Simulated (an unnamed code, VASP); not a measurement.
FeNi: VASP beside the unnamed code

```
Ni Fe
1.0
     2.53300    0.00000    0.00000
     0.00000    2.53300    0.00000
     0.00000    0.00000    3.58200
Ni Fe
1 1
Direct
  0.50000 0.50000 0.50000
  0.00000 0.00000 0.00000
```

Alike in both runs: task single point; functional PBEsol; k mesh 10 × 10 × 8; occupations fermi-dirac, width 0.05 eV; collinear spin.

|  | VASP | unnamed code |
| --- | --- | --- |
| version | VASP 6.6.1 | unnamed code |
| potentials or method | VASP PAW PBE potentials, release 64 (Ni, Fe) | unnamed-code PAW |
| plane-wave cutoff (eV) | 520 | 420 |
| valence electrons in the cell | 18 | 34 |

The unnamed code gave:

```
gap on the k mesh at the Fermi level (eV)                     : none
pressure (GPa)                                                : -11.6
traceless stress, the component that is largest in VASP (GPa) : -0.06
net moment per atom (μB)                                      : 1.66
size of the moment on the site where the two differ most (μB) : 0.70
```

Problem. Estimate VASP's values.

Solution. gap on the k mesh at the Fermi level (eV): none; pressure (GPa): -11.4; traceless stress, the component that is largest in VASP (GPa): 0.02; net moment per atom (μB): 1.65; size of the moment on the site where the two differ most (μB): 0.64.

VASP's potentials were made for PBE, not for PBEsol. Site moments also hang on the region over which each program counts them. A gap of «none» marks a metal or a gap that the smearing closes. With one functional, cell and mesh, what is left measures potentials, basis and numerics. VASP's potentials hold 18 valence electrons a cell and the unnamed code's 34, so a difference there can come from the potentials and not from the codes.

Cost of the runs:

- unnamed code: 7.2 s of wall time on 2 threads of an Arm Neoverse V1, started by `dft run input.yaml --threads 2 --pin off --max-ram 5632MiB --backend cpu --events-out ev --progress --plain --runs-dir out`.

Each run was timed once on a host shared with other jobs, which can slow it. A time includes anything else that the run computed. The unnamed code was a development build. These times show the scale of the cost.
